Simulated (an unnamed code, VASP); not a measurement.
## Two plane-wave programs on TiAl

```
Ti Al
1.0
     2.62000    0.00000    0.00000
    -1.31000    2.26898    0.00000
     0.00000    0.00000    4.61994
Ti Al
1 1
Direct
  0.00000 0.00000 0.00000
  0.33333 0.66667 0.50000
```

Change from the starting cell: strain -0.080 along x and y, +0.000 along z, atoms carried along.

Alike in both runs: task single point; functional PBEsol; k mesh 24 × 24 × 14; occupations gaussian, width 0.15 eV; no spin polarisation.

```csv
,VASP,unnamed code
version,VASP 6.6.1,unnamed code
potentials or method,"VASP PAW PBE potentials, release 64 (Ti_sv, Al)","scalar-relativistic, plane waves, PAW"
plane-wave cutoff (eV),520,420
valence electrons in the cell,15,15
```

The unnamed code gave:

* gap on the k mesh at the Fermi level (eV): none
* pressure (GPa): 24.3
* traceless stress, the component that is largest in VASP (GPa): -11.98

Q: Which values does VASP return?

A: gap on the k mesh at the Fermi level (eV): none; pressure (GPa): 24.3; traceless stress, the component that is largest in VASP (GPa): -11.89.

VASP's potentials were made for PBE, not for PBEsol. A gap of «none» marks a metal or a gap that the smearing closes.

Run times:

- unnamed code: 3.5 s of wall time on 2 threads of an Intel Xeon 6975P-C (Granite Rapids), started by `dft run input.yaml --threads 2 --pin off --max-ram 5120MiB --backend cpu --events-out ev --progress --plain --runs-dir out`.

Each run was timed once on a host shared with other jobs, which can slow it. A time includes anything else that the run computed. The unnamed code was a development build.
